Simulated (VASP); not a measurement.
# CuI (P1) in VASP: single point with PBE

Aim: the single point of CuI with PBE.

Program: VASP 6.6.1. These are calculated values, not measurements. Logs are shortened: lines on timing, memory, paths and dates and some standing lists are left out, and cuts for length are marked.

### Step 1. The cell of the first run

The typed cell holds 12 atoms: a = 7.523 Å, b = 7.521 Å, c = 7.520 Å, α = 90.03°, β = 89.94°, γ = 89.73°.

### Step 2. Single point, PBE

Contents of INCAR:

```
  PREC = Accurate
  ENCUT = 520
  EDIFF = 1E-7
  ISMEAR = 0
  SIGMA = 0.1
  LREAL = False
  LASPH = True
  NELM = 60
  ALGO = Normal
  ISIF = 2
  LWAVE = False
  LCHARG = False
  GGA = PE
  NBANDS = 66
```

Contents of KPOINTS:

```
regular mesh
0
Gamma
  2 2 2
```

Contents of POSCAR:

```
CuI
1.0
    7.5233604678      0.0174687497      0.0038032438
    0.0180185568      7.5214774384     -0.0019799150
    0.0037748212     -0.0019279916      7.5199195648
Cu I
6 6
Direct
    0.7498644841      0.5017519384     -0.0010264442
    0.5004167669      0.0012256184      0.7502545024
   -0.0004473688      0.7500126911      0.5009596190
    0.0005560538      0.2500679757      0.4981672005
    0.2499404545      0.4979639439      0.0001744575
    0.4994293115     -0.0014207980      0.2505323208
    0.4979632690      0.7501248313     -0.0006984018
    0.7500123151      0.0012778157      0.4998334933
    0.0006511088      0.4992865115      0.7500105068
    0.2499204471     -0.0011166136      0.5006926522
   -0.0005078040      0.5008855643      0.2498685954
    0.5022009619      0.2499405214      0.0012314983
```

Potentials or basis: VASP PAW PBE potentials, release 64 (Cu, I).

The run is started by

```bash
cat potpaw_PBE.64/Cu/POTCAR potpaw_PBE.64/I/POTCAR > POTCAR
mpirun -np 1 vasp_std > vasp.out
```

OUTCAR:

```text
PREC = Accurate
   ENCUT = 520
   EDIFF = 1E-7
   ISMEAR = 0
   LREAL = False
   LASPH = True
   NELM = 60
   ISIF = 2
   GGA = PE

 ion  position               nearest neighbor table
   1  0.750  0.502  0.999-   7 2.65   9 2.66  12 2.66  11 2.66
   2  0.500  0.001  0.750-  12 2.66   8 2.66   7 2.66  10 2.66
   3  1.000  0.750  0.501-   8 2.66   9 2.66  11 2.66  10 2.66
   4  0.001  0.250  0.498-  11 2.65  10 2.66   8 2.66   9 2.66
   5  0.250  0.498  0.000-  12 2.65   9 2.66  11 2.66   7 2.67
   6  0.499  0.999  0.251-  10 2.66   7 2.66   8 2.66  12 2.66
   7  0.498  0.750  0.999-   1 2.65   6 2.66   2 2.66   5 2.67
   8  0.750  0.001  0.500-   3 2.66   2 2.66   6 2.66   4 2.66
   9  0.001  0.499  0.750-   1 2.66   5 2.66   3 2.66   4 2.66
  10  0.250  0.999  0.501-   6 2.66   4 2.66   2 2.66   3 2.66
  11  0.999  0.501  0.250-   4 2.65   5 2.66   3 2.66   1 2.66
  12  0.502  0.250  0.001-   5 2.65   2 2.66   1 2.66   6 2.66

  LATTYP: Found a triclinic cell.
 ALAT       =    10.6132152078
 B/A-ratio  =     0.7086918652
 C/A-ratio  =     0.7085431335
 COS(alpha) =     0.0005184153
 COS(beta)  =     0.0010811590
 COS(gamma) =     0.7053478538

  Lattice vectors:

 A1 = (  -7.5053419110,   7.5040086887,  -0.0057831588)
 A2 = (   0.0180185568,   7.5214774384,  -0.0019799150)
 A3 = (  -0.0037748212,   0.0019279916,  -7.5199195648)

Analysis of symmetry for initial positions (statically):
=====================================================================
 Subroutine PRICEL returns:
 Original cell was already a primitive cell.

 Routine SETGRP: Setting up the symmetry group for a
 triclinic supercell.

 Subroutine GETGRP returns: Found  1 space group operations
 (whereof  1 operations were pure point group operations)
 out of a pool of  2 trial point group operations.

The static configuration has the point symmetry C_1 .

Analysis of symmetry for dynamics (positions and initial velocities):
=====================================================================
 Subroutine PRICEL returns:
 Original cell was already a primitive cell.

 Routine SETGRP: Setting up the symmetry group for a
 triclinic supercell.

 Subroutine GETGRP returns: Found  1 space group operations
 (whereof  1 operations were pure point group operations)
 out of a pool of  2 trial point group operations.

The dynamic configuration has the point symmetry C_1 .

 Subroutine INISYM returns: Found  1 space group operations
[... 110 lines left out ...]
   PSTRESS=    0.0 pullay stress
   NELECT =     108.0000    total number of electrons
   NUPDOWN=      -1.0000    fix difference up-down
   EMIN   =  10.00;   EMAX   =-10.00  energy-range for DOS
   EFERMI =   0.00;   METHOD = LEGACY
   ISMEAR =     0;   SIGMA  =   0.10  broadening in eV -4-tet -1-fermi 0-gaus
   EFERMI_NEDOS =   21; number of points for ismear=-14 and -15
   IALGO  =     38    algorithm
   IMIX   =      4    mixing-type and parameters
     AMIX     =   0.40;   BMIX     =  1.00
     AMIX_MAG =   1.60;   BMIX_MAG =  1.00
  volume/ion in A,a.u.               =      35.46       239.30
  Fermi-wavevector in a.u.,A,eV,Ry     =   1.036512  1.958723 14.617507  1.074356
  Thomas-Fermi vector in A             =   2.170906
   LORBIT       =      0    0 simple, 1 ext, 2 COOP (PROOUT), +10 PAW based schemes
   GGA     = PE    functional components
   LHFCALC =     F    Hartree Fock is set to
   AEXX    =    0.0000 exact exchange contribution
   IVDW    =     0    specifies the selected vdW correction
   LEPSILON=     F    determine dielectric tensor
   LRPA    =     F    only Hartree local field effects (RPA)
 non-spin polarized calculation
 Gauss-broadening in eV      SIGMA  =   0.10
  energy-cutoff  :      520.00
  volume of cell :      425.53
 maximum number of plane-waves:     11528
 NGX is ok and might be reduce to    56
   NGX = 27   NGY = 27   NGZ = 27

 number of electron     108.0000029 magnetization

 Free energy of the ion-electron system (eV)
  ---------------------------------------------------
  ext. energy  EPLUGINS =         0.00000000
  ---------------------------------------------------
  free energy    TOTEN  =       -32.24768343 eV

  energy without entropy =      -32.24768343  energy(sigma->0) =      -32.24768343

 E-fermi :   2.9443     XC(G=0):  -7.5393

 val. band max:        2.4810960753   @ k =   0.0000   0.0000   0.0000
 cond. band min:       3.6780202456   @ k =   0.0000   0.0000   0.0000
 fundamental gap:      1.1969241703
 Fermi energy:         2.9443166648

 k-point     1 :       0.0000    0.0000    0.0000
  band No.  band energies     occupation
      1     -11.3222      2.00000
      2     -10.9998      2.00000
      3     -10.9984      2.00000
      4     -10.5427      2.00000
      5     -10.5402      2.00000
      6     -10.5379      2.00000
[... 541 lines left out ...]
     65       6.6524      0.00000
     66       6.6530      0.00000

------------------------ aborting loop because EDIFF is reached ----------------------------------------

  FORCE on cell =-STRESS in cart. coord.  units (eV):
  Direction    XX          YY          ZZ          XY          YZ          ZX
  --------------------------------------------------------------------------------------
  -------------------------------------------------------------------------------------
  Total       -0.0026684      0.0124414      0.0466441     -0.0228780      0.0075348      0.0003109
  in kB       -0.0100470      0.0468440      0.1756231     -0.0861395      0.0283700      0.0011705
  external PRESSURE =       0.0708067 kB  Pullay stress =       0.0000000 kB

 VOLUME and BASIS-vectors are now :
 -----------------------------------------------------------------------------
  energy-cutoff  :      520.00
  volume of cell :      425.53
      direct lattice vectors                 reciprocal lattice vectors
     7.523360468  0.017468750  0.003803244     0.132920099 -0.000318443 -0.000066804
     0.018018557  7.521477438 -0.001979915    -0.000308726  0.132953351  0.000034242
     0.003774821 -0.001927992  7.519919565    -0.000067306  0.000035166  0.132980189

 POSITION                                       TOTAL-FORCE (eV/Angst)
 -----------------------------------------------------------------------------------
      5.65431      3.78509      7.51406         0.002387     -0.004798      0.005658
      3.76767      0.01651      5.64375        -0.001784     -0.002133     -0.000370
      7.53540      5.65770      3.76949         0.002467      0.001811     -0.000133
      0.01057      1.87993      3.74568        -0.004290      0.001022      0.006995
      1.88937      3.74979      0.00128         0.007348      0.008050      0.001017
      3.77633      7.51903      1.88391         0.004049      0.004048     -0.004188
      3.76365      5.64882      7.51508        -0.000662     -0.007850     -0.000368
      5.64452      0.02175      3.76156         0.001312     -0.002891     -0.000226
      0.01673      3.75394      5.63903        -0.004356     -0.000433     -0.006080
      1.90013      7.51648      3.76414         0.000740      0.000930     -0.000883
      7.52951      3.78438      1.88180        -0.001051     -0.002221     -0.000500
      3.78275      1.88869      0.01068        -0.006162      0.004465     -0.000922
 -----------------------------------------------------------------------------------
    total drift:                               -0.000030     -0.000056     -0.000125

  FREE ENERGIE OF THE ION-ELECTRON SYSTEM (eV)
  ---------------------------------------------------
  free  energy   TOTEN  =       -32.2476834286 eV

  energy  without entropy=      -32.2476834286  energy(sigma->0) =      -32.24768343
```

It took 8.4 min on 1 thread of AMD EPYC 7R13 (Zen 3), shared host; peak memory 0.48 GiB.

What came out:

```yaml
Free_energy: -32.2477 eV
Pressure: 0.0 GPa
Largest_force: 0.011 eV/Å
Band_gap_on_the_k_mesh: 1.20 eV, direct
```

Forces on the atoms (eV/Å):
```
Cu   0.002 -0.005  0.006
Cu  -0.002 -0.002  0.000
Cu   0.002  0.002  0.000
Cu  -0.004  0.001  0.007
Cu   0.007  0.008  0.001
Cu   0.004  0.004 -0.004
I   -0.001 -0.008  0.000
I    0.001 -0.003  0.000
I   -0.004  0.000 -0.006
I    0.001  0.001 -0.001
I   -0.001 -0.002 -0.001
I   -0.006  0.004 -0.001
```

Caveat: spin-orbit coupling is left out, which moves the levels of the heavy elements.
